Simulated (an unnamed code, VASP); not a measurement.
## Ru in VASP and in the unnamed code

```
Ru
1.0
     2.67526    0.00000    0.00000
    -1.33763    2.31684    0.00000
     0.00000    0.00000    4.22300
Ru
2
Cartesian
  0.0000 0.0000 0.0000
  0.0000 1.5446 2.1115
```

Alike in both runs: functional LDA; k mesh 23 × 23 × 13; no spin polarisation.

The unnamed code relaxed the structure, and its values are those at the end. VASP's run is a single point on that final structure, the one shown.

```csv
,VASP,unnamed code
version,VASP 6.6.1,unnamed code
potentials or method,"VASP PAW LDA potentials, release 64 (Ru_pv)","plane-wave PAW, scalar-relativistic"
plane-wave cutoff (eV),500,420
occupations,"methfessel-paxton of order 1, width 0.1 eV","cold, width 0.1 eV"
valence electrons in the cell,28,32
```

|  | VASP | unnamed code | unnamed code less VASP |
| --- | --- | --- | --- |
| pressure (GPa) | 0.9 | 0.0 | -0.92 |

LDA's correlation is that of Perdew and Zunger in VASP and of Perdew and Wang (1992) in the unnamed code. VASP's potentials hold 28 valence electrons a cell and the unnamed code's 32, so a difference there can come from the potentials and not from the codes.

Time and hardware:

|  | VASP | unnamed code |
| --- | --- | --- |
| wall time | not given | 45 s |
| run on | 1 core | 2 threads |
| processor | Intel Xeon 6975P-C | Intel Xeon at 2.3 GHz |
| launch command | `mpirun -np 1 vasp_std > vasp.out` | `dft run input.yaml --threads 2 --pin off --max-ram 4096MiB --backend cpu --events-out ev --progress --plain --runs-dir out` |

Each run was timed once on a shared host, so it is rough. The unnamed code's time covers its whole relaxation, of 7 steps. The unnamed code was a development build. These times show the scale of the cost.
